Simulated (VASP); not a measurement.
Wanted: the native input for a VASP 6.6.1 run.

```
Task                   : single point
Functional             : PBE
Potentials or basis    : VASP PAW PBE potentials, release 64 (Ru_pv, Si)
Cutoff                 : 500 eV
k mesh                 : 9 × 9 × 9
Occupations            : gaussian, width 0.011 eV
Spin                   : no spin polarisation
Dipole correction      : no
Further INCAR settings : ALGO = Normal; EDIFF = 1e-06; NBANDS = 16
```

The structure of SiRu lies in POSCAR:

```
SiRu
1.0
    2.9161240700      0.0000000000      0.0000000000
    0.0000000000      2.9161240700      0.0000000000
    0.0000000000      0.0000000000      2.9161240700
Ru Si
1 1
Direct
    0.0000000000      0.0000000000      0.0000000000
    0.5000000000      0.5000000000      0.5000000000
```

One way to write it, as run:

INCAR

```
  PREC = Accurate
  ENCUT = 500
  EDIFF = 1E-6
  ISMEAR = 0
  SIGMA = 0.011
  LREAL = False
  LASPH = True
  NELM = 120
  ALGO = Normal
  ISIF = 2
  LWAVE = False
  LCHARG = True
  GGA = PE
  LELF = True
  LVHAR = True
  NBANDS = 16
  GGA_COMPAT = False
```

KPOINTS

```
regular mesh
0
Gamma
  9 9 9
```

Potentials or basis: VASP PAW PBE potentials, release 64 (Ru_pv, Si).

Launch:

```bash
$ cat potpaw_PBE.64/Ru_pv/POTCAR potpaw_PBE.64/Si/POTCAR > POTCAR
$ mpirun -np 1 vasp_std > vasp.out
```

It gave:

The pressure is 5.8 GPa. The band gap on the k mesh is zero (band 9 reaches 13.66 eV, above the bottom of band 10 at 13.35 eV).

It took 8.9 s on 1 thread of Intel Xeon 6975P-C (shared host), peak memory 0.14 GiB.
